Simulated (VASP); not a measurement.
# CsHS (I4/m) in VASP: further runs, part 2 of 2

VASP 6.6.1. Earlier steps stand in the parts before.

### 3 Relaxation of cell and atoms, PBE

INCAR

```
ALGO = Normal
EDIFF = 1E-6
EDIFFG = -0.02
ENCUT = 600
GGA = PE
IBRION = 2
ISIF = 3
ISMEAR = 0
LASPH = T
LCHARG = F
LREAL = F
LWAVE = F
NELM = 100
NSW = 70
PREC = Accurate
SIGMA = 0.02
```

KPOINTS

```
k-points
0
Gamma
  4 4 4
```

POSCAR

```
CsHS
1.0
   -4.1987177838      4.1987177838      4.6464661728
    4.1987177838     -4.1987177838      4.6464661728
    4.1987177838      4.1987177838     -4.6464661728
Cs H S
4 4 4
Direct
    0.2500000000      0.7500000000      0.5000000000
    0.2695425703      0.2695425703      0.0000000000
    0.7304574297      0.7304574297      0.0000000000
    0.7500000000      0.2500000000      0.5000000000
    0.0872068469      0.2388184893      0.3260253362
    0.2388184893      0.9127931531      0.1516116424
    0.7611815107      0.0872068469      0.8483883576
    0.9127931531      0.7611815107      0.6739746638
    0.2380906459      0.7501412251      0.9882318710
    0.2498587749      0.2380906459      0.4879494209
    0.7501412251      0.7619093541      0.5120505791
    0.7619093541      0.2498587749      0.0117681290
```

Potentials or basis: VASP PAW PBE potentials, release 64 (Cs_sv, H, S).

Launch:

```
$ cat potpaw_PBE.64/Cs_sv/POTCAR potpaw_PBE.64/H/POTCAR potpaw_PBE.64/S/POTCAR > POTCAR
$ mpirun -np 1 vasp_std > vasp.out
```

OUTCAR:

```text
EDIFF = 1E-6
   EDIFFG = -0.02
   ENCUT = 600
   GGA = PE
   IBRION = 2
   ISIF = 3
   ISMEAR = 0
   LASPH = T
   LREAL = F
   NELM = 100
   NSW = 70
   PREC = Accurate

 ion  position               nearest neighbor table
   1  0.250  0.750  0.500-
   2  0.270  0.270  0.000-
   3  0.730  0.730  0.000-
   4  0.750  0.250  0.500-
   5  0.087  0.239  0.326-  10 1.37
   6  0.239  0.913  0.152-   9 1.37
   7  0.761  0.087  0.848-  12 1.37
   8  0.913  0.761  0.674-  11 1.37
   9  0.238  0.750  0.988-   6 1.37
  10  0.250  0.238  0.488-   5 1.37
  11  0.750  0.762  0.512-   8 1.37
  12  0.762  0.250  0.012-   7 1.37

  LATTYP: Found a body centered tetragonal cell.
 ALAT       =     8.3974355676
 C/A-ratio  =     1.1066393152

  Lattice vectors:

 A1 = (  -4.1987177838,   4.1987177838,   4.6464661728)
 A2 = (   4.1987177838,  -4.1987177838,   4.6464661728)
 A3 = (   4.1987177838,   4.1987177838,  -4.6464661728)

Analysis of symmetry for initial positions (statically):
=====================================================================
 Subroutine PRICEL returns:
 Original cell was already a primitive cell.

 Routine SETGRP: Setting up the symmetry group for a
 body centered tetragonal supercell.

 Subroutine GETGRP returns: Found  8 space group operations
 (whereof  8 operations were pure point group operations)
 out of a pool of 16 trial point group operations.

The static configuration has the point symmetry C_4h.

Analysis of symmetry for dynamics (positions and initial velocities):
=====================================================================
 Subroutine PRICEL returns:
 Original cell was already a primitive cell.

 Routine SETGRP: Setting up the symmetry group for a
 body centered tetragonal supercell.

 Subroutine GETGRP returns: Found  8 space group operations
 (whereof  8 operations were pure point group operations)
 out of a pool of 16 trial point group operations.

The dynamic configuration has the point symmetry C_4h.

 Subroutine INISYM returns: Found  8 space group operations
[... 115 lines left out ...]
   TEBEG  =    0.0;   TEEND  =   0.0 temperature during run
   PSTRESS=    0.0 pullay stress
   NELECT =      64.0000    total number of electrons
   NUPDOWN=      -1.0000    fix difference up-down
   EMIN   =  10.00;   EMAX   =-10.00  energy-range for DOS
   EFERMI =   0.00;   METHOD = LEGACY
   ISMEAR =     0;   SIGMA  =   0.02  broadening in eV -4-tet -1-fermi 0-gaus
   EFERMI_NEDOS =   21; number of points for ismear=-14 and -15
   IALGO  =     38    algorithm
   IMIX   =      4    mixing-type and parameters
     AMIX     =   0.40;   BMIX     =  1.00
     AMIX_MAG =   1.60;   BMIX_MAG =  1.00
  volume/ion in A,a.u.               =      27.30       184.26
  Fermi-wavevector in a.u.,A,eV,Ry     =   0.949867  1.794988 12.275819  0.902247
  Thomas-Fermi vector in A             =   2.078190
   LORBIT       =      0    0 simple, 1 ext, 2 COOP (PROOUT), +10 PAW based schemes
   GGA     = PE    functional components
   LHFCALC =     F    Hartree Fock is set to
   AEXX    =    0.0000 exact exchange contribution
   IVDW    =     0    specifies the selected vdW correction
   LEPSILON=     F    determine dielectric tensor
   LRPA    =     F    only Hartree local field effects (RPA)
 conjugate gradient relaxation of ions
 non-spin polarized calculation
 Gauss-broadening in eV      SIGMA  =   0.02
  energy-cutoff  :      600.00
  volume of cell :      327.65
 maximum number of plane-waves:     10959
   NGX = 31   NGY = 31   NGZ = 31

--------------------------------------- Ionic step        1  -------------------------------------------

 number of electron      64.0000001 magnetization

 Free energy of the ion-electron system (eV)
  ---------------------------------------------------
  ext. energy  EPLUGINS =         0.00000000
  ---------------------------------------------------
  free energy    TOTEN  =       -42.88840786 eV

  energy without entropy =      -42.88840786  energy(sigma->0) =      -42.88840786

------------------------ aborting loop because EDIFF is reached ----------------------------------------

  FORCE on cell =-STRESS in cart. coord.  units (eV):
  Direction    XX          YY          ZZ          XY          YZ          ZX
  --------------------------------------------------------------------------------------
  -------------------------------------------------------------------------------------
  Total       -0.1356870     -0.1356870      0.0960868     -0.0000000      0.0000000      0.0000000
  in kB       -0.6634874     -0.6634874      0.4698488     -0.0000002      0.0000000      0.0000000
  external PRESSURE =      -0.2857086 kB  Pullay stress =       0.0000000 kB
[... 79 lines left out ...]
--------------------------------------- Ionic step        3  -------------------------------------------

 number of electron      64.0000000 magnetization

 Free energy of the ion-electron system (eV)
  ---------------------------------------------------
  ext. energy  EPLUGINS =         0.00000000
  ---------------------------------------------------
  free energy    TOTEN  =       -42.88909168 eV

  energy without entropy =      -42.88909168  energy(sigma->0) =      -42.88909168

 E-fermi :   0.6249     XC(G=0):  -7.9284

 val. band max:        0.5036021840   @ k =   0.0000   0.0000   0.0000
 cond. band min:       3.9586794490   @ k =   0.0000   0.0000   0.0000
 fundamental gap:      3.4550772650
 Fermi energy:         0.6249316504

 k-point     1 :       0.0000    0.0000    0.0000
  band No.  band energies     occupation
      1     -20.2481      2.00000
      2     -20.1717      2.00000
      3     -20.1562      2.00000
      4     -20.1298      2.00000
      5     -11.0062      2.00000
      6     -10.8001      2.00000
[... 616 lines left out ...]
  FREE ENERGIE OF THE ION-ELECTRON SYSTEM (eV)
  ---------------------------------------------------
  free  energy   TOTEN  =       -42.8890916796 eV

  energy  without entropy=      -42.8890916796  energy(sigma->0) =      -42.88909168

 reached required accuracy - stopping structural energy minimisation
```

OSZICAR:

```text
N       E                     dE             d eps       ncg     rms          rms(c)
DAV:   1     0.458849847103E+03    0.45885E+03   -0.28115E+04  1092   0.153E+03
DAV:   2     0.166075323560E+01   -0.45719E+03   -0.44468E+03  1516   0.240E+02
DAV:   3    -0.447726451962E+02   -0.46433E+02   -0.46305E+02  1288   0.873E+01
[... 23 lines left out ...]
DAV:   2    -0.428891690353E+02   -0.22598E-03   -0.34082E-03  1281   0.221E-01    0.817E-02
DAV:   3    -0.428891114633E+02    0.57572E-04   -0.92064E-05  1290   0.433E-02    0.583E-02
DAV:   4    -0.428890931084E+02    0.18355E-04   -0.10859E-04  1267   0.389E-02    0.113E-02
DAV:   5    -0.428890923019E+02    0.80647E-06   -0.20908E-05  1157   0.168E-02    0.180E-02
DAV:   6    -0.428890916796E+02    0.62228E-06   -0.97418E-07   791   0.471E-03
   3 F= -.42889092E+02 E0= -.42889092E+02  d E =-.683824E-03
```

Run time: 4.3 min. Hardware: 1 thread of Intel Xeon 6975P-C (Granite Rapids), shared host; peak memory 0.62 GiB.

What came out:

* Free energy: -42.8891 eV
* Relaxed volume: 27.30 Å³/atom
* Relaxed cell: a = 7.539 Å, b = 7.539 Å, c = 7.539 Å, α = 112.33°, β = 112.33°, γ = 103.89°
* Space group after relaxing (to 0.1 Å): I4/m (No. 87)
* Energy gained by relaxing: 0.1 meV/atom
* Ionic steps: 3
* Pressure after relaxing: 0.1 GPa
* Largest force after relaxing: 0.007 eV/Å
* Band gap on the k mesh: 3.46 eV

Forces in eV/Å, atoms in the order of the input:
```
Cs   0.000  0.000  0.000
Cs   0.000  0.000  0.001
Cs   0.000  0.000 -0.001
Cs   0.000  0.000  0.000
H    0.003  0.006  0.000
H   -0.006  0.003  0.000
H    0.006 -0.003  0.000
H   -0.003 -0.006  0.000
S   -0.001 -0.003  0.000
S   -0.003  0.001  0.000
S    0.003 -0.001  0.000
S    0.001  0.003  0.000
```

The path:
```tsv
step	energy change (eV)	largest force (eV/Å)	pressure (GPa)	volume (Å³)
1	0.0000	0.0910	-0.03	327.65
2	0.0006	0.1253	0.17	327.42
3	-0.0007	0.0068	0.05	327.56
```

Final structure:
```
Cs H S
1.0
    -4.19775    4.19775    4.64722
     4.19775   -4.19775    4.64722
     4.19775    4.19775   -4.64722
Cs H S
4 4 4
Direct
  0.25000 0.75000 0.50000
  0.26954 0.26954 0.00000
  0.73046 0.73046 0.00000
  0.75000 0.25000 0.50000
  0.08743 0.23883 0.32625
  0.23883 0.91257 0.15140
  0.76117 0.08743 0.84860
  0.91257 0.76117 0.67375
  0.23808 0.75035 0.98843
  0.24965 0.23808 0.48773
  0.75035 0.76192 0.51227
  0.76192 0.24965 0.01157
```

Caveat: spin-orbit coupling is left out, which moves the levels of the heavy elements.

### 4 Single point, PBE

This run uses another cell than the first one, of 26.36 Å³/atom.

INCAR

```
SYSTEM = CsHS
PREC     = Accurate       ! precision mode
ENCUT    = 520            ! plane-wave cutoff, eV
EDIFF    = 1E-6           ! SCF threshold, eV
ISMEAR   = 0              ! smearing method
SIGMA    = 0.1            ! smearing width, eV
LREAL    = .FALSE.        ! projectors in reciprocal space
LASPH    = .TRUE.         ! aspherical terms in the spheres
NELM     = 100            ! most SCF steps
ALGO     = Normal         ! electronic algorithm
ISIF     = 2              ! what is computed and relaxed
LWAVE    = .FALSE.        ! write WAVECAR
LCHARG   = .TRUE.         ! write CHGCAR
GGA      = PE             ! functional
LELF     = .TRUE.         ! ELF
LVHAR    = .TRUE.       
NBANDS   = 44             ! bands
```

KPOINTS

```
regular mesh
0
G
  4 4 4
  0 0 0
```

POSCAR

```
CsHS
1.0
   -4.1549620000      4.1549620000      4.5814440000
    4.1549620000     -4.1549620000      4.5814440000
    4.1549620000      4.1549620000     -4.5814440000
Cs H S
4 4 4
Direct
    0.2500000000      0.7500000000      0.5000000000
    0.2672090000      0.2672090000      0.0000000000
    0.7327910000      0.7327910000      0.0000000000
    0.7500000000      0.2500000000      0.5000000000
    0.0860790000      0.2418380000      0.3279170000
    0.2418380000      0.9139210000      0.1557590000
    0.7581620000      0.0860790000      0.8442410000
    0.9139210000      0.7581620000      0.6720830000
    0.2418010000      0.7513230000      0.9931240000
    0.2486770000      0.2418010000      0.4904780000
    0.7513230000      0.7581990000      0.5095220000
    0.7581990000      0.2486770000      0.0068760000
```

Launch:

```
$ cat potpaw_PBE.64/Cs_sv/POTCAR potpaw_PBE.64/H/POTCAR potpaw_PBE.64/S/POTCAR > POTCAR
$ mpirun -np 1 vasp_std > vasp.out
```

Wall time 2.4 min (1 thread of Intel Xeon 6975P-C (Granite Rapids), shared host); peak memory 0.51 GiB.

It converged, with:

| Quantity | Value |
| --- | --- |
| Free energy | -42.8571 eV |
| Pressure | 0.7 GPa |
| Largest force | 0.244 eV/Å |
| Band gap on the k mesh | 3.50 eV |

Forces in eV/Å, atoms in the order of the input:
```
Cs   0.000  0.000  0.000
Cs   0.000  0.000  0.020
Cs   0.000  0.000 -0.020
Cs   0.000  0.000  0.000
H   -0.005 -0.238  0.000
H    0.238 -0.005  0.000
H   -0.238  0.005  0.000
H    0.005  0.238  0.000
S   -0.243 -0.019  0.000
S   -0.019  0.243  0.000
S    0.019 -0.243  0.000
S    0.243  0.019  0.000
```

Stress tensor (GPa, compression positive):
```
0.82 0.00 0.00
0.00 0.82 0.00
0.00 0.00 0.61
```

Levels at points of the mesh, in eV from the valence-band top:
```
           k point  band 28  band 29  band 30  band 31  band 32  band 33  band 34  band 35  band 36  band 37
(0.00, 0.00, 0.00)    -0.18    -0.17    -0.17    -0.09     0.00     3.50     3.57     3.79     4.14     4.14
(0.50, 0.00, 0.00)    -0.45    -0.36    -0.34    -0.30    -0.28     4.40     4.43     4.78     4.85     5.34
(0.50, 0.50, 0.00)    -0.56    -0.53    -0.49    -0.20    -0.20     4.85     4.89     5.21     5.26     5.50
(0.50, 0.50, 0.50)    -0.53    -0.53    -0.52    -0.36    -0.36     4.71     4.85     4.99     5.09     5.24
```

Caveat: spin-orbit coupling is left out, which moves the levels of the heavy elements.

### 5 The runs side by side

| task | cell | cutoff (eV) | smearing | gap on the mesh (eV) | pressure (GPa) | largest force (eV/Å) |
| --- | --- | --- | --- | --- | --- | --- |
| single point | a = 7.540 Å, angles 112.3, 112.3, 103.9°, 12 atoms, atomic positions A | 520 | gaussian 0.02 eV | 3.45 | -0.1 | 0.09 |
| relaxation of cell and atoms | relaxed from a = 7.540 Å, angles 112.3, 112.3, 103.9°, 12 atoms, atomic positions A | 600 | gaussian 0.02 eV | 3.46 | 0.1 | 0.01 |
| single point | a = 7.451 Å, angles 112.2, 112.2, 104.1°, 12 atoms, atomic positions B | 520 | gaussian 0.1 eV | 3.50 | 0.7 | 0.24 |

Alike in all rows: level PBE; potentials or basis VASP PAW PBE potentials, release 64 (Cs_sv, H, S); no spin polarisation; k mesh 4 × 4 × 4.

Caveats: spin-orbit coupling is left out, which moves the levels of the heavy elements.

Absolute energies hang on the potentials; compare differences alone.
